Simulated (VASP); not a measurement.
Ti:

```
Ti
1.0
    -1.57738    1.57738    1.57738
     1.57738   -1.57738    1.57738
     1.57738    1.57738   -1.57738
Ti
1
Direct
  0.00000 0.00000 0.00000
```

This isn't the form of Ti at room conditions, which is hcp.

Base run:

* Program: VASP 6.6.1
* Functional: PBE
* Potentials or basis: VASP PAW PBE potentials, release 64 (Ti_sv)
* Cutoff: 520 eV
* k mesh: 22 × 22 × 22
* Occupations: gaussian, width 0.15 eV
* Spin: collinear spin
* Starting moments: [0.8] μB
* Fixed moment: 0.8 μB

Its results: pressure 13.4 GPa; site moments Ti +0.57 μB.

Q: The run is repeated on the same cell with these changes: fixed moment from 0.8 μB to 0.2 μB; moments at the start from [0.8] to [0.2]. What comes out?

A: Pressure 11.5 GPa; site moments Ti +0.14 μB.

Caveats: the cell stands under pressure; the total moment is fixed, so each spin has its own Fermi level and the state may be an excited one.

Of two timed runs behind this (PBE single point), the shorter took 85 s of wall time and the longer 91 s, on one MPI rank of Intel Xeon 6975P-C (Granite Rapids). Launch command: `mpirun -np 1 vasp_std > vasp.out`. The hosts were shared, so the times are rough.
